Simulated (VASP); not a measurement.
# B3As5 (C2/m) in VASP: single point with PBE

Aim: the single point of B3As5 with PBE.

All numbers are computed with VASP 6.6.1; they aren't measurements. Logs are shortened: lines on timing, memory, paths and dates and some standing lists are left out, and cuts for length are marked.

### Step 1. The cell of the first run

The structure is monoclinic, space group C2/m (No. 12). The conventional cell has a = 6.810 Å, b = 5.557 Å, c = 7.431 Å, α = 90.00°, β = 96.56°, γ = 90.00°. B (site symmetry -1) has 4 As at 2.08 to 2.20 Å and 2 B at 2.78 Å within 2.8 Å. Within 2.9 Å of B (site symmetry 2/m) lie 4 As at 2.20 Å. Within 2.9 Å of As (site symmetry 2/m) lie 4 B at 2.20 Å and 2 As at 2.83 Å. As (site symmetry -1) has 2 B at 2.20 Å and 4 As at 2.78 to 3.01 Å within 3.1 Å. As (site symmetry m) has 4 B at 2.08 to 3.24 Å and 6 As at 2.83 to 3.21 Å within 3.3 Å.

The cell was generated, and may not be a known phase.

### Step 2. Single point, PBE

The input, INCAR:

```
SYSTEM = B3As5
PREC = Accurate
ENCUT = 500
EDIFF = 1E-6
ISMEAR = 0
SIGMA = 0.2
LREAL = .FALSE.
LASPH = .TRUE.
NELM = 120
ALGO = Normal
ISIF = 2
LWAVE = .FALSE.
LCHARG = .FALSE.
GGA = PE
NBANDS = 27
GGA_COMPAT = .FALSE.
```

The input, KPOINTS:

```
regular mesh
0
G
  4 4 3
  0 0 0
```

The input, POSCAR:

```
B3As5
1.0
    3.3440075942     -2.7782521538      0.6412386057
    3.3440075942      2.7782521538      0.6412386057
   -0.5566777133      0.0000000000      7.4104024800
B As
3 5
Direct
    0.0000000000      0.5000000000      0.0000000000
    0.5000000000      0.0000000000      0.0000000000
    0.0000000000      0.0000000000      0.5000000000
    0.0000000000      0.0000000000      0.0000000000
    0.0000000000      0.5000000000      0.5000000000
    0.5000000000      0.0000000000      0.5000000000
    0.6100997855      0.6100997855      0.1793133053
    0.3899002145      0.3899002145      0.8206866947
```

Potentials or basis: VASP PAW PBE potentials, release 64 (B, As).

Run with:

```console
cat potpaw_PBE.64/B/POTCAR potpaw_PBE.64/As/POTCAR > POTCAR
mpirun -np 1 vasp_std > vasp.out
```

OUTCAR:

```text
SYSTEM = B3As5
   PREC = Accurate
   ENCUT = 500
   EDIFF = 1E-6
   ISMEAR = 0
   LREAL = .FALSE.
   LASPH = .TRUE.
   NELM = 120
   ISIF = 2
   GGA = PE

 ion  position               nearest neighbor table
   1  0.000  0.500  0.000-   7 2.08   8 2.08   4 2.20   4 2.20
   2  0.500  0.000  0.000-   7 2.08   8 2.08   4 2.20   4 2.20
   3  0.000  0.000  0.500-   5 2.20   6 2.20   5 2.20   6 2.20
   4  0.000  0.000  0.000-   1 2.20   2 2.20   1 2.20   2 2.20   7 2.83   8 2.83
   5  0.000  0.500  0.500-   3 2.20   3 2.20   6 2.78   6 2.78
   6  0.500  0.000  0.500-   3 2.20   3 2.20   5 2.78   5 2.78
   7  0.610  0.610  0.179-   1 2.08   2 2.08   4 2.83
   8  0.390  0.390  0.821-   1 2.08   2 2.08   4 2.83

  LATTYP: Found a base centered monoclinic cell.
 ALAT       =     6.8098674699
 B/A-ratio  =     0.8159489641
 C/A-ratio  =     1.0912521019
 COS(beta)  =    -0.1142275215

  Lattice vectors:

 A1 = (  -3.3440075942,   2.7782521538,  -0.6412386057)
 A2 = (  -3.3440075942,  -2.7782521538,  -0.6412386057)
 A3 = (  -0.5566777133,   0.0000000000,   7.4104024800)

Analysis of symmetry for initial positions (statically):
=====================================================================
 Subroutine PRICEL returns:
 Original cell was already a primitive cell.

 Routine SETGRP: Setting up the symmetry group for a
 base centered monoclinic supercell.

 Subroutine GETGRP returns: Found  4 space group operations
 (whereof  4 operations were pure point group operations)
 out of a pool of  4 trial point group operations.

The static configuration has the point symmetry C_2h.

Analysis of symmetry for dynamics (positions and initial velocities):
=====================================================================
 Subroutine PRICEL returns:
 Original cell was already a primitive cell.

 Routine SETGRP: Setting up the symmetry group for a
 base centered monoclinic supercell.

 Subroutine GETGRP returns: Found  4 space group operations
 (whereof  4 operations were pure point group operations)
 out of a pool of  4 trial point group operations.

The dynamic configuration has the point symmetry C_2h.

 Subroutine INISYM returns: Found  4 space group operations
 (whereof  4 operations are pure point group operations),
 and found     1 'primitive' translations

----------------------------------------------------------------------------------------

                                     Primitive cell

  volume of cell :     139.6761

  direct lattice vectors                    reciprocal lattice vectors
     3.344007594 -2.778252154  0.641238606     0.147397919 -0.179969266  0.011072696
     3.344007594  2.778252154  0.641238606     0.147397919  0.179969266  0.011072696
    -0.556677713  0.000000000  7.410402480    -0.025509339  0.000000000  0.133029147

  length of vectors
     4.394571511  4.394571511  7.431282190     0.232889862  0.232889862  0.135452871

  position of ions in fractional coordinates (direct lattice)
     1.000000000  0.500000000  1.000000000
     0.500000000  1.000000000  1.000000000
     0.000000000  0.000000000  0.500000000
     0.000000000  0.000000000  0.000000000
     1.000000000  0.500000000  0.500000000
     0.500000000  1.000000000  0.500000000
     0.610099785  0.610099785  0.179313305
     0.389900215  0.389900215  0.820686695

  ion indices of the primitive-cell ions
   primitive index   ion index
                 1           1
                 2           2
                 3           3
                 4           4
                 5           5
                 6           6
                 7           7
                 8           8

----------------------------------------------------------------------------------------

 KPOINTS: regular mesh

Automatic generation of k-mesh.
 Grid dimensions read from file:
 generate k-points for:    4    4    3

 Generating k-lattice:

  Cartesian coordinates                     Fractional coordinates (reciprocal lattice)
     0.036849480 -0.044992316  0.002768174     0.250000000 -0.000000000  0.000000000
     0.036849480  0.044992316  0.002768174    -0.000000000  0.250000000  0.000000000
    -0.008503113  0.000000000  0.044343049    -0.000000000 -0.000000000  0.333333333

  Length of vectors
     0.058222465  0.058222465  0.045150957

  Shift w.r.t. Gamma in fractional coordinates (k-lattice)
     0.000000000  0.000000000  0.000000000

 Subroutine IBZKPT returns following result:
 ===========================================

 Found     17 irreducible k-points:

 Following reciprocal coordinates:
            Coordinates               Weight
  0.000000  0.000000  0.000000      1.000000
  0.250000 -0.000000  0.000000      4.000000
  0.500000 -0.000000  0.000000      2.000000
  0.250000  0.250000  0.000000      2.000000
  0.500000  0.250000  0.000000      4.000000
 -0.250000  0.250000  0.000000      2.000000
[... 9 lines left out ...]
 -0.250000  0.500000  0.333333      4.000000
 -0.250000 -0.250000  0.333333      2.000000
   k-points           NKPTS =     17   k-points in BZ     NKDIM =     17   number of bands    NBANDS=     27
   number of dos      NEDOS =    301   number of ions     NIONS =      8
   total plane-waves  NPLWV =  55296
   dimension x,y,z NGX =    32 NGY =   32 NGZ =   54
   dimension x,y,z NGXF=    64 NGYF=   64 NGZF=  108
   ions per type =               3   5
   NGX,Y,Z   is equivalent  to a cutoff of  12.11, 12.11, 12.08 a.u.
   NGXF,Y,Z  is equivalent  to a cutoff of  24.21, 24.21, 24.16 a.u.
 SYSTEM =  B3As5
   PREC   = accura    normal or accurate (medium, high low for compatibility)
   ISTART =      0    job   : 0-new  1-cont  2-samecut
   ICHARG =      2    charge: 1-file 2-atom 10-const
   ISPIN  =      1    spin polarized calculation?
   LNONCOLLINEAR =      F non collinear calculations
   LSORBIT =      F    spin-orbit coupling
   LASPH  =      T    aspherical Exc in radial PAW
   ENCUT  =  500.0 eV  36.75 Ry    6.06 a.u.   8.01  8.01 13.55*2*pi/ulx,y,z
   NELM   =    120;   NELMIN=  2; NELMDL= -5     # of ELM steps
   EDIFF  = 0.1E-05   stopping-criterion for ELM
   LREAL  =      F    real-space projection
   EDIFFG = 0.1E-04   stopping-criterion for IOM
   NSW    =      0    number of steps for IOM
   IBRION =     -1    ionic relax: 0-MD 1-quasi-New 2-CG
   NFREE  =      0    steps in history (QN), initial steepest desc. (CG)
   ISIF   =      2    stress and relaxation
   ISYM   =      2    0-nonsym 1-usesym 2-fastsym
   POTIM  = 0.5000    time-step for ionic-motion
   TEBEG  =    0.0;   TEEND  =   0.0 temperature during run
   PSTRESS=    0.0 pullay stress
   NELECT =      34.0000    total number of electrons
   NUPDOWN=      -1.0000    fix difference up-down
   EMIN   =  10.00;   EMAX   =-10.00  energy-range for DOS
   EFERMI =   0.00;   METHOD = LEGACY
   ISMEAR =     0;   SIGMA  =   0.20  broadening in eV -4-tet -1-fermi 0-gaus
   EFERMI_NEDOS =   21; number of points for ismear=-14 and -15
   IALGO  =     38    algorithm
   IMIX   =      4    mixing-type and parameters
     AMIX     =   0.40;   BMIX     =  1.00
     AMIX_MAG =   1.60;   BMIX_MAG =  1.00
  volume/ion in A,a.u.               =      17.46       117.82
  Fermi-wavevector in a.u.,A,eV,Ry     =   1.022179  1.931639 14.216056  1.044851
  Thomas-Fermi vector in A             =   2.155845
   LORBIT       =      0    0 simple, 1 ext, 2 COOP (PROOUT), +10 PAW based schemes
   GGA     = PE    functional components
   LHFCALC =     F    Hartree Fock is set to
   AEXX    =    0.0000 exact exchange contribution
   IVDW    =     0    specifies the selected vdW correction
   LEPSILON=     F    determine dielectric tensor
   LRPA    =     F    only Hartree local field effects (RPA)
 non-spin polarized calculation
 Gauss-broadening in eV      SIGMA  =   0.20
  energy-cutoff  :      500.00
  volume of cell :      139.68
 maximum number of plane-waves:      3570
   NGX = 17   NGY = 17   NGZ = 27

 number of electron      34.0000005 magnetization

 Free energy of the ion-electron system (eV)
  ---------------------------------------------------
  ext. energy  EPLUGINS =         0.00000000
  ---------------------------------------------------
  free energy    TOTEN  =       -35.87308662 eV

  energy without entropy =      -35.82069472  energy(sigma->0) =      -35.84689067

 E-fermi :   4.5895     XC(G=0):  -9.9876

 val. band max:        4.5548163521   @ k =   0.2500   0.2500   0.3333
 cond. band min:       4.6278240081   @ k =   0.5000   0.5000   0.0000
 fundamental gap:      0.0730076560
 Fermi energy:         4.5894516371

 k-point     1 :       0.0000    0.0000    0.0000
  band No.  band energies     occupation
      1     -10.1528      2.00000
      2      -8.6341      2.00000
      3      -7.0287      2.00000
      4      -4.2455      2.00000
      5      -3.8175      2.00000
      6      -1.7728      2.00000
[... 19 lines left out ...]
     26       9.1031      0.00000
     27       9.2265      0.00000

 k-point     2 :       0.2500   -0.0000    0.0000
  band No.  band energies     occupation
      1      -9.7495      2.00000
      2      -8.2458      2.00000
      3      -7.2733      2.00000
      4      -5.3040      2.00000
      5      -5.0467      2.00000
      6      -2.3952      2.00000
[... 19 lines left out ...]
     26       9.0395      0.00000
     27      10.0657      0.00000

 k-point     3 :       0.5000   -0.0000    0.0000
  band No.  band energies     occupation
      1      -8.7917      2.00000
      2      -8.4089      2.00000
      3      -7.2956      2.00000
      4      -6.6194      2.00000
      5      -5.5855      2.00000
      6      -2.3055      2.00000
[... 19 lines left out ...]
     26       8.8302      0.00000
     27       9.6134      0.00000

 k-point     4 :       0.2500    0.2500    0.0000
  band No.  band energies     occupation
      1      -9.4999      2.00000
      2      -8.1156      2.00000
      3      -7.1794      2.00000
      4      -5.3381      2.00000
      5      -4.8206      2.00000
      6      -2.9923      2.00000
[... 19 lines left out ...]
     26       9.4985      0.00000
     27      10.3340      0.00000

 k-point     5 :       0.5000    0.2500    0.0000
  band No.  band energies     occupation
      1      -8.5537      2.00000
      2      -8.0391      2.00000
      3      -7.2291      2.00000
      4      -6.2201      2.00000
      5      -6.1472      2.00000
      6      -2.8967      2.00000
[... 19 lines left out ...]
     26       8.6794      0.00000
     27       9.4073      0.00000

 k-point     6 :      -0.2500    0.2500    0.0000
  band No.  band energies     occupation
      1      -9.2176      2.00000
      2      -7.6220      2.00000
      3      -7.4461      2.00000
      4      -6.1353      2.00000
      5      -6.0835      2.00000
      6      -2.9010      2.00000
[... 234 lines left out ...]
      1      -9.1411      2.00000
      2      -8.0243      2.00000
      3      -7.0366      2.00000
      4      -6.3350      2.00000
      5      -6.0215      2.00000
      6      -2.8224      2.00000
[... 19 lines left out ...]
     26       8.6992      0.00000
     27      11.3919      0.00000

 k-point    15 :       0.5000    0.5000    0.3333
  band No.  band energies     occupation
      1      -7.9288      2.00000
      2      -7.6913      2.00000
      3      -7.3028      2.00000
      4      -6.9061      2.00000
      5      -5.3962      2.00000
      6      -4.3201      2.00000
[... 19 lines left out ...]
     26       9.6993      0.00000
     27       9.8673      0.00000

 k-point    16 :      -0.2500    0.5000    0.3333
  band No.  band energies     occupation
      1      -8.4686      2.00000
      2      -8.0968      2.00000
      3      -7.2426      2.00000
      4      -6.5241      2.00000
      5      -5.9211      2.00000
      6      -2.8787      2.00000
[... 19 lines left out ...]
     26       9.3516      0.00000
     27       9.5839      0.00000

 k-point    17 :      -0.2500   -0.2500    0.3333
  band No.  band energies     occupation
      1      -9.3762      2.00000
      2      -8.4929      2.00000
      3      -6.8450      2.00000
      4      -5.3817      2.00000
      5      -4.7923      2.00000
      6      -3.0889      2.00000
[... 19 lines left out ...]
     26       9.5814      0.00000
     27      10.9446      0.00000

------------------------ aborting loop because EDIFF is reached ----------------------------------------

  FORCE on cell =-STRESS in cart. coord.  units (eV):
  Direction    XX          YY          ZZ          XY          YZ          ZX
  --------------------------------------------------------------------------------------
  -------------------------------------------------------------------------------------
  Total        0.2780294      0.6372746      0.6894688      0.0000000      0.0000000      0.1637883
  in kB        3.1891815      7.3099618      7.9086631      0.0000000      0.0000000      1.8787607
  external PRESSURE =       6.1359354 kB  Pullay stress =       0.0000000 kB

 VOLUME and BASIS-vectors are now :
 -----------------------------------------------------------------------------
  energy-cutoff  :      500.00
  volume of cell :      139.68
      direct lattice vectors                 reciprocal lattice vectors
     3.344007594 -2.778252154  0.641238606     0.147397919 -0.179969266  0.011072696
     3.344007594  2.778252154  0.641238606     0.147397919  0.179969266  0.011072696
    -0.556677713  0.000000000  7.410402480    -0.025509339  0.000000000  0.133029147

 POSITION                                       TOTAL-FORCE (eV/Angst)
 -----------------------------------------------------------------------------------
      1.67200      1.38913      0.32062        -0.000000      0.000000      0.000000
      1.67200     -1.38913      0.32062        -0.000000     -0.000000     -0.000000
     -0.27834      0.00000      3.70520        -0.000000     -0.000000      0.000000
      0.00000      0.00000      0.00000        -0.000000     -0.000000      0.000000
      1.39366      1.38913      4.02582        -0.000000     -0.000000     -0.000000
      1.39366     -1.38913      4.02582        -0.000000     -0.000000      0.000000
      3.98054      0.00000      2.11122        -0.054123     -0.000000      0.058451
      2.15080      0.00000      6.58166         0.054123     -0.000000     -0.058451
 -----------------------------------------------------------------------------------
    total drift:                               -0.000000      0.000000      0.000000

  FREE ENERGIE OF THE ION-ELECTRON SYSTEM (eV)
  ---------------------------------------------------
  free  energy   TOTEN  =       -35.8730866176 eV

  energy  without entropy=      -35.8206947191  energy(sigma->0) =      -35.84689067
```

It took 93 s on 1 thread of Intel Xeon 8259CL, shared host; peak memory 0.24 GiB.

What came out:

- Free energy: -35.8731 eV
- Pressure: 0.6 GPa
- Largest force: 0.080 eV/Å
- Band gap on the k mesh: zero (bands 17 and 18 overlap by 2.31 eV)

Forces in eV/Å, atoms in the order of the input:
```
B    0.000  0.000  0.000
B    0.000  0.000  0.000
B    0.000  0.000  0.000
As   0.000  0.000  0.000
As   0.000  0.000  0.000
As   0.000  0.000  0.000
As  -0.054  0.000  0.058
As   0.054  0.000 -0.058
```

Levels at points of the mesh, in eV from the Fermi level:
```csv
k point,band 13,band 14,band 15,band 16,band 17,band 18,band 19,band 20,band 21,band 22
"(0.00, 0.00, 0.00)",-2.57,-2.26,-1.90,-1.66,-1.32,-1.06,0.91,1.53,2.04,2.95
"(0.50, 0.00, 0.00)",-2.83,-1.31,-1.09,-0.47,-0.29,0.50,0.56,0.87,2.04,2.60
"(0.50, 0.50, 0.00)",-1.02,-0.55,0.04,0.20,1.24,1.30,1.97,2.07,2.17,2.87
```

Caveat: the k points lie up to 0.37 Å⁻¹ apart, too coarse for converged energies and pressures of a metal.

The gap in the log of VASP goes by the Fermi energy; the results here count the filled bands.